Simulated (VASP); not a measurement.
# KI (Fm-3m) in VASP: a series of runs

KI is run at these levels: PBEsol; tasks: single point.

Program: VASP 6.6.1. These are calculated values, not measurements. Logs are shortened: lines on timing, memory, paths and dates and some standing lists are left out, and cuts for length are marked.

**1. The cell of the first run**

Symmetry: Fm-3m, No. 225, cubic system. The conventional cell has a = 6.076 Å, b = 6.076 Å, c = 6.076 Å, α = 90.00°, β = 90.00°, γ = 90.00°. K (site symmetry m-3m) has 6 I at 3.04 Å within 4.0 Å. I (site symmetry m-3m) has 6 K at 3.04 Å within 4.0 Å.

**2. Single point, PBEsol**

INCAR reads:

```
  PREC = Accurate
  ENCUT = 520
  EDIFF = 1E-7
  ISMEAR = 0
  SIGMA = 0.01
  LREAL = False
  LASPH = True
  NELM = 80
  ALGO = Normal
  ISIF = 2
  LWAVE = False
  LCHARG = False
  GGA = PS
  NBANDS = 15
```

KPOINTS reads:

```
regular mesh
0
Gamma
  6 6 6
```

POSCAR reads:

```
KI
1.0
    0.0000000000      3.0380568200      3.0380568200
    3.0380568200      0.0000000000      3.0380568200
    3.0380568200      3.0380568200      0.0000000000
K I
1 1
Direct
    0.0000000000      0.0000000000      0.0000000000
    0.5000000000      0.5000000000      0.5000000000
```

Potentials or basis: VASP PAW PBE potentials, release 64 (K_sv, I).

Run with:

```bash
cat potpaw_PBE.64/K_sv/POTCAR potpaw_PBE.64/I/POTCAR > POTCAR
mpirun -np 1 vasp_std > vasp.out
```

OUTCAR:

```text
PREC = Accurate
   ENCUT = 520
   EDIFF = 1E-7
   ISMEAR = 0
   LREAL = False
   LASPH = True
   NELM = 80
   ISIF = 2
   GGA = PS

 ion  position               nearest neighbor table
   1  0.000  0.000  0.000-   2 3.04   2 3.04   2 3.04   2 3.04   2 3.04   2 3.04
   2  0.500  0.500  0.500-   1 3.04   1 3.04   1 3.04   1 3.04   1 3.04   1 3.04

  LATTYP: Found a face centered cubic cell.
 ALAT       =     6.0761136400

  Lattice vectors:

 A1 = (   0.0000000000,   3.0380568200,   3.0380568200)
 A2 = (   3.0380568200,   0.0000000000,   3.0380568200)
 A3 = (   3.0380568200,   3.0380568200,   0.0000000000)

Analysis of symmetry for initial positions (statically):
=====================================================================
 Subroutine PRICEL returns:
 Original cell was already a primitive cell.

 Routine SETGRP: Setting up the symmetry group for a
 face centered cubic supercell.

 Subroutine GETGRP returns: Found 48 space group operations
 (whereof 48 operations were pure point group operations)
 out of a pool of 48 trial point group operations.

The static configuration has the point symmetry O_h .

Analysis of symmetry for dynamics (positions and initial velocities):
=====================================================================
 Subroutine PRICEL returns:
 Original cell was already a primitive cell.

 Routine SETGRP: Setting up the symmetry group for a
 face centered cubic supercell.

 Subroutine GETGRP returns: Found 48 space group operations
 (whereof 48 operations were pure point group operations)
 out of a pool of 48 trial point group operations.

The dynamic configuration has the point symmetry O_h .

 Subroutine INISYM returns: Found 48 space group operations
 (whereof 48 operations are pure point group operations),
 and found     1 'primitive' translations

----------------------------------------------------------------------------------------

                                     Primitive cell

  volume of cell :      56.0812

  direct lattice vectors                    reciprocal lattice vectors
     0.000000000  3.038056820  3.038056820    -0.164578884  0.164578884  0.164578884
     3.038056820  0.000000000  3.038056820     0.164578884 -0.164578884  0.164578884
     3.038056820  3.038056820  0.000000000     0.164578884  0.164578884 -0.164578884

  length of vectors
     4.296461158  4.296461158  4.296461158     0.285058988  0.285058988  0.285058988

  position of ions in fractional coordinates (direct lattice)
     0.000000000  0.000000000  0.000000000
     0.500000000  0.500000000  0.500000000

  ion indices of the primitive-cell ions
   primitive index   ion index
                 1           1
                 2           2

----------------------------------------------------------------------------------------

 KPOINTS: regular mesh

Automatic generation of k-mesh.
 Grid dimensions read from file:
 generate k-points for:    6    6    6

 Generating k-lattice:

  Cartesian coordinates                     Fractional coordinates (reciprocal lattice)
    -0.027429814  0.027429814  0.027429814     0.166666667  0.000000000  0.000000000
     0.027429814 -0.027429814  0.027429814     0.000000000  0.166666667  0.000000000
     0.027429814  0.027429814 -0.027429814     0.000000000  0.000000000  0.166666667

  Length of vectors
     0.047509831  0.047509831  0.047509831

  Shift w.r.t. Gamma in fractional coordinates (k-lattice)
     0.000000000  0.000000000  0.000000000

 Subroutine IBZKPT returns following result:
 ===========================================

 Found     16 irreducible k-points:

 Following reciprocal coordinates:
            Coordinates               Weight
  0.000000  0.000000  0.000000      1.000000
  0.166667  0.000000  0.000000      8.000000
  0.333333  0.000000  0.000000      8.000000
  0.500000  0.000000  0.000000      4.000000
  0.166667  0.166667  0.000000      6.000000
  0.333333  0.166667  0.000000     24.000000
[... 8 lines left out ...]
 -0.333333  0.333333  0.166667     24.000000
 -0.333333  0.500000  0.166667     12.000000
   k-points           NKPTS =     16   k-points in BZ     NKDIM =     16   number of bands    NBANDS=     15
   number of dos      NEDOS =    301   number of ions     NIONS =      2
   total plane-waves  NPLWV =  32768
   dimension x,y,z NGX =    32 NGY =   32 NGZ =   32
   dimension x,y,z NGXF=    64 NGYF=   64 NGZF=   64
   ions per type =               1   1
   NGX,Y,Z   is equivalent  to a cutoff of  12.38, 12.38, 12.38 a.u.
   NGXF,Y,Z  is equivalent  to a cutoff of  24.76, 24.76, 24.76 a.u.
 SYSTEM =  unknown system
   PREC   = accura    normal or accurate (medium, high low for compatibility)
   ISTART =      0    job   : 0-new  1-cont  2-samecut
   ICHARG =      2    charge: 1-file 2-atom 10-const
   ISPIN  =      1    spin polarized calculation?
   LNONCOLLINEAR =      F non collinear calculations
   LSORBIT =      F    spin-orbit coupling
   LASPH  =      T    aspherical Exc in radial PAW
   ENCUT  =  520.0 eV  38.22 Ry    6.18 a.u.   7.99  7.99  7.99*2*pi/ulx,y,z
   NELM   =     80;   NELMIN=  2; NELMDL= -5     # of ELM steps
   EDIFF  = 0.1E-06   stopping-criterion for ELM
   LREAL  =      F    real-space projection
   EDIFFG = 0.1E-05   stopping-criterion for IOM
   NSW    =      0    number of steps for IOM
   IBRION =     -1    ionic relax: 0-MD 1-quasi-New 2-CG
   NFREE  =      0    steps in history (QN), initial steepest desc. (CG)
   ISIF   =      2    stress and relaxation
   ISYM   =      2    0-nonsym 1-usesym 2-fastsym
   POTIM  = 0.5000    time-step for ionic-motion
   TEBEG  =    0.0;   TEEND  =   0.0 temperature during run
   PSTRESS=    0.0 pullay stress
   NELECT =      16.0000    total number of electrons
   NUPDOWN=      -1.0000    fix difference up-down
   EMIN   =  10.00;   EMAX   =-10.00  energy-range for DOS
   EFERMI =   0.00;   METHOD = LEGACY
   ISMEAR =     0;   SIGMA  =   0.01  broadening in eV -4-tet -1-fermi 0-gaus
   EFERMI_NEDOS =   21; number of points for ismear=-14 and -15
   IALGO  =     38    algorithm
   IMIX   =      4    mixing-type and parameters
     AMIX     =   0.40;   BMIX     =  1.00
     AMIX_MAG =   1.60;   BMIX_MAG =  1.00
  volume/ion in A,a.u.               =      28.04       189.23
  Fermi-wavevector in a.u.,A,eV,Ry     =   1.077727  2.036610 15.803118  1.161496
  Thomas-Fermi vector in A             =   2.213647
   LORBIT       =      0    0 simple, 1 ext, 2 COOP (PROOUT), +10 PAW based schemes
   GGA     = PS    functional components
   LHFCALC =     F    Hartree Fock is set to
   AEXX    =    0.0000 exact exchange contribution
   IVDW    =     0    specifies the selected vdW correction
   LEPSILON=     F    determine dielectric tensor
   LRPA    =     F    only Hartree local field effects (RPA)
 non-spin polarized calculation
 Gauss-broadening in eV      SIGMA  =   0.01
  energy-cutoff  :      520.00
  volume of cell :       56.08
 maximum number of plane-waves:      1527
   NGX = 15   NGY = 15   NGZ = 15

 number of electron      16.0000002 magnetization

 Free energy of the ion-electron system (eV)
  ---------------------------------------------------
  ext. energy  EPLUGINS =         0.00000000
  ---------------------------------------------------
  free energy    TOTEN  =        -4.87122666 eV

  energy without entropy =       -4.87122666  energy(sigma->0) =       -4.87122666

 E-fermi :   2.8072     XC(G=0):  -9.3154

 val. band max:        2.7326551196   @ k =   0.0000   0.0000   0.0000
 cond. band min:       6.1955175290   @ k =   0.5000   0.5000   0.0000
 fundamental gap:      3.4628624094
 Fermi energy:         2.8071528042

 k-point     1 :       0.0000    0.0000    0.0000
  band No.  band energies     occupation
      1     -25.2723      2.00000
      2      -8.9156      2.00000
      3      -8.9156      2.00000
      4      -8.9156      2.00000
      5      -8.9086      2.00000
      6       2.7327      2.00000
      7       2.7327      2.00000
      8       2.7327      2.00000
      9       7.9392      0.00000
     10       8.4497      0.00000
     11       8.4497      0.00000
     12       8.4497      0.00000
     13       9.5871      0.00000
     14       9.5871      0.00000
     15      12.3503      0.00000

 k-point     2 :       0.1667    0.0000    0.0000
  band No.  band energies     occupation
      1     -25.2655      2.00000
      2      -9.5596      2.00000
      3      -8.9160      2.00000
      4      -8.9160      2.00000
      5      -8.1527      2.00000
      6       1.8109      2.00000
      7       2.4280      2.00000
      8       2.4280      2.00000
      9       8.1260      0.00000
     10       8.9012      0.00000
     11       8.9012      0.00000
     12       9.2768      0.00000
     13      10.2902      0.00000
     14      10.2902      0.00000
     15      13.7002      0.00000

 k-point     3 :       0.3333    0.0000    0.0000
  band No.  band energies     occupation
      1     -25.2518      2.00000
      2      -9.9869      2.00000
      3      -8.9166      2.00000
      4      -8.9166      2.00000
      5      -7.4728      2.00000
      6       0.4665      2.00000
      7       1.9240      2.00000
      8       1.9240      2.00000
      9       8.1346      0.00000
     10      10.0555      0.00000
     11      10.0555      0.00000
     12      11.0611      0.00000
     13      11.9247      0.00000
     14      11.9247      0.00000
     15      14.4180      0.00000
[... 199 lines left out ...]
 k-point    15 :      -0.3333    0.3333    0.1667
  band No.  band energies     occupation
      1     -25.2386      2.00000
      2      -9.7491      2.00000
      3      -9.0846      2.00000
      4      -9.0195      2.00000
      5      -7.6220      2.00000
      6       0.6973      2.00000
      7       1.3963      2.00000
      8       1.6540      2.00000
      9       8.8764      0.00000
     10       9.0941      0.00000
     11      10.9293      0.00000
     12      11.9701      0.00000
     13      12.5359      0.00000
     14      12.7724      0.00000
     15      14.2085      0.00000

 k-point    16 :      -0.3333    0.5000    0.1667
  band No.  band energies     occupation
      1     -25.2366      2.00000
      2      -9.4387      2.00000
      3      -9.1879      2.00000
      4      -9.0885      2.00000
      5      -7.9158      2.00000
      6       1.0873      2.00000
      7       1.4729      2.00000
      8       1.6155      2.00000
      9       7.5330      0.00000
     10      10.1343      0.00000
     11      10.4697      0.00000
     12      11.9430      0.00000
     13      12.6444      0.00000
     14      13.0907      0.00000
     15      14.4810      0.00000

------------------------ aborting loop because EDIFF is reached ----------------------------------------

  FORCE on cell =-STRESS in cart. coord.  units (eV):
  Direction    XX          YY          ZZ          XY          YZ          ZX
  --------------------------------------------------------------------------------------
  -------------------------------------------------------------------------------------
  Total        5.3359486      5.3359486      5.3359486      0.0000000      0.0000000     -0.0000000
  in kB      152.4419695    152.4419695    152.4419695      0.0000000      0.0000000     -0.0000000
  external PRESSURE =     152.4419695 kB  Pullay stress =       0.0000000 kB

 VOLUME and BASIS-vectors are now :
 -----------------------------------------------------------------------------
  energy-cutoff  :      520.00
  volume of cell :       56.08
      direct lattice vectors                 reciprocal lattice vectors
     0.000000000  3.038056820  3.038056820    -0.164578884  0.164578884  0.164578884
     3.038056820  0.000000000  3.038056820     0.164578884 -0.164578884  0.164578884
     3.038056820  3.038056820  0.000000000     0.164578884  0.164578884 -0.164578884

 POSITION                                       TOTAL-FORCE (eV/Angst)
 -----------------------------------------------------------------------------------
      0.00000      0.00000      0.00000         0.000000     -0.000000      0.000000
      3.03806      3.03806      3.03806        -0.000000      0.000000     -0.000000
 -----------------------------------------------------------------------------------
    total drift:                                0.000000     -0.000000     -0.000000

  FREE ENERGIE OF THE ION-ELECTRON SYSTEM (eV)
  ---------------------------------------------------
  free  energy   TOTEN  =        -4.8712266620 eV

  energy  without entropy=       -4.8712266620  energy(sigma->0) =       -4.87122666
```

Run time: 12 s. Hardware: 1 thread of AMD EPYC 7R13 (Zen 3), shared host; peak memory 0.15 GiB.

Results:

```yaml
Free_energy: -4.8712 eV
Pressure: 15.2 GPa
Band_gap_on_the_k_mesh: 3.46 eV (least direct gap 4.13 eV)
```

Caveat: the cell stands under pressure; the PAW data sets were made with another functional, which shifts forces and pressure a little; spin-orbit coupling is left out, which moves the levels of the heavy elements.

**3. Single point, PBEsol**

This run uses another cell than the first one, of 30.41 Å³/atom.

INCAR is that of step 2.

KPOINTS is that of step 2.

POSCAR reads:

```
KI
1.0
    0.0000000000      3.1213315778      3.1213315778
    3.1213315778      0.0000000000      3.1213315778
    3.1213315778      3.1213315778      0.0000000000
K I
1 1
Direct
    0.0000000000      0.0000000000      0.0000000000
    0.5000000000      0.5000000000      0.5000000000
```

Potentials or basis: VASP PAW PBE potentials, release 64 (K_sv, I).

Run with:

```bash
cat potpaw_PBE.64/K_sv/POTCAR potpaw_PBE.64/I/POTCAR > POTCAR
mpirun -np 1 vasp_std > vasp.out
```

Run time: 20 s. Hardware: 1 thread of AMD EPYC 7R13 (Zen 3), shared host; peak memory 0.17 GiB.

The run converged. Its results:

```
Free energy            : -5.2425 eV
Pressure               : 10.2 GPa
Band gap on the k mesh : 3.80 eV (least direct gap 4.41 eV)
```

Levels at points of the mesh, in eV from the valence-band top:
```
           k point  band 4  band 5  band 6  band 7  band 8  band 9  band 10  band 11  band 12  band 13
(0.00, 0.00, 0.00)  -11.60  -11.37    0.00    0.00    0.00    4.88     5.92     5.92     5.92     6.98
(0.50, 0.00, 0.00)  -11.61  -10.02   -2.50   -0.85   -0.85    5.61     8.27     8.76     8.76     8.99
(0.50, 0.50, 0.00)  -11.69  -10.99   -1.67   -0.61   -0.61    3.80     6.54     8.22     9.86    10.25
```

Caveat: the cell stands under pressure; the PAW data sets were made with another functional, which shifts forces and pressure a little; spin-orbit coupling is left out, which moves the levels of the heavy elements.
